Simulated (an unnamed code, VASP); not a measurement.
# LiBr: VASP beside the unnamed code

```xyz
2
Lattice="0.0000 2.7689 2.7689 2.7689 0.0000 2.7689 2.7689 2.7689 0.0000" Properties=species:S:1:pos:R:3 pbc="T T T"
Br    2.7689    2.7689    2.7689
Li    0.0000    0.0000    0.0000
```

Alike in both runs: task single point; functional LDA; k mesh 8 × 8 × 8; occupations fermi-dirac, width 0.05 eV; no spin polarisation.

|  | VASP | unnamed code |
| --- | --- | --- |
| version | VASP 6.6.1 | unnamed code |
| potentials or method | VASP PAW LDA potentials, release 64 (Br, Li_sv) | unnamed-code PAW |
| plane-wave cutoff (eV) | 750 | 420 |
| valence electrons in the cell | 10 | 10 |

The unnamed code gave:

| Item | Value |
| --- | --- |
| gap on the k mesh at the Fermi level (eV) | 4.56 |
| least direct gap on the mesh (eV) | 4.56 |
| pressure (GPa) | -3.2 |

**Question.** What did VASP give for the same quantities?

**Answer.** gap on the k mesh at the Fermi level (eV): 4.57; least direct gap on the mesh (eV): 4.57; pressure (GPa): -3.2.

LDA's correlation is that of Perdew and Zunger in VASP and of Perdew and Wang (1992) in the unnamed code.

Time and hardware:

|  | VASP | unnamed code |
| --- | --- | --- |
| wall time | not given | 0.46 s |
| run on | 1 core | 2 threads |
| processor | Intel Xeon 8259CL | Arm Neoverse V2 |
| launch command | `mpirun -np 1 vasp_std > vasp.out` | `dft run input.yaml --threads 2 --pin off --max-ram 5632MiB --backend cpu --events-out ev --progress --plain --runs-dir out` |

Each run was timed once on a shared host, so it is rough. A run may also have computed things that aren't shown. The unnamed code was a development build. These times show the scale of the cost.
